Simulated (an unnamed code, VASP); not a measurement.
## TiO: VASP beside the unnamed code

Contents of INCAR:

```
  PREC = Accurate
  ENCUT = 600
  EDIFF = 1E-6
  ISMEAR = -1
  SIGMA = 0.1
  LREAL = False
  LASPH = True
  NELM = 200
  ALGO = Normal
  ISIF = 2
  LWAVE = False
  LCHARG = False
  ISPIN = 2
  MAGMOM = 2 -2 -2 2 0 0 0 0
  LORBIT = 11
  LMAXMIX = 4
  GGA = PE
  NBANDS = 50
  GGA_COMPAT = False
```

The input KPOINTS:

```
regular mesh
0
Gamma
  1 1 1
```

Contents of POSCAR:

```
TiO
1.0
    5.3236473333      0.0000000000      0.0000000000
    0.0000000000      5.3236473333      0.0000000000
    0.0000000000      0.0000000000      2.6618236666
Ti O
4 4
Direct
   -0.0038039220      0.0072549020      0.0152549020
   -0.0018431370      0.4926666670      0.0187058820
    0.4913333330      0.0017647060      0.0161960780
    0.4958823530      0.4937647060      0.0177647060
    0.2465882350      0.2453333330      0.5230196080
    0.2598431370      0.7509803920      0.5273333330
    0.7513725490      0.2555294120      0.5233333330
    0.7461960780      0.7514509800      0.5123529410
```

Input for the unnamed code:

```yaml
crystal:
  lattice:
    - [5.323647333273, 0.0, 0.0]
    - [0.0, 5.323647333273, 0.0]
    - [0.0, 0.0, 2.661823666637]
  atoms:
    - { symbol: Ti, position: [-0.003803922, 0.007254902, 0.015254902], spin: 2 }
    - { symbol: O, position: [0.246588235, 0.245333333, 0.523019608] }
    - { symbol: Ti, position: [-0.001843137, 0.492666667, 0.018705882], spin: -2 }
    - { symbol: O, position: [0.259843137, 0.750980392, 0.527333333] }
    - { symbol: Ti, position: [0.491333333, 0.001764706, 0.016196078], spin: -2 }
    - { symbol: O, position: [0.751372549, 0.255529412, 0.523333333] }
    - { symbol: Ti, position: [0.495882353, 0.493764706, 0.017764706], spin: 2 }
    - { symbol: O, position: [0.746196078, 0.75145098, 0.512352941] }
hamiltonian:
  xc: pbe
  pseudopotentials: { kind: paw }
kpoints:
  mp_grid: { grid: [1, 1, 1], shift: [0, 0, 0] }
magnetization:
  spin_polarized: true
scf:
  occupations: { method: fermi_dirac }
  lower_state_search: standard
```

Alike in both runs: task single point; functional PBE; k mesh 1 × 1 × 1; collinear spin.

|  | VASP | unnamed code |
| --- | --- | --- |
| version | VASP 6.6.1 | unnamed-code development build ahead of 0.2.0 |
| potentials or method | VASP PAW PBE potentials, release 64 (Ti_sv, O) | PAW (an earlier, plane waves, scalar-relativistic |
| plane-wave cutoff (eV) | 600 | 930 |
| occupations | fermi-dirac, width 0.1 eV | fermi-dirac |

VASP gave:

* net moment per atom (μB): 0.01
* size of the moment on the site where the two differ most (μB): 0.21

**Question.** What did the unnamed code give for the same quantities?

**Answer.** net moment per atom (μB): 0.25; size of the moment on the site where the two differ most (μB): 0.34.

The net moments are unlike, so the other rows may belong to different states. Site moments also hang on the region over which each program counts them. The unnamed code's warnings: seeded moment not kept.

The k mesh is coarse, so the values compare programs but aren't converged.
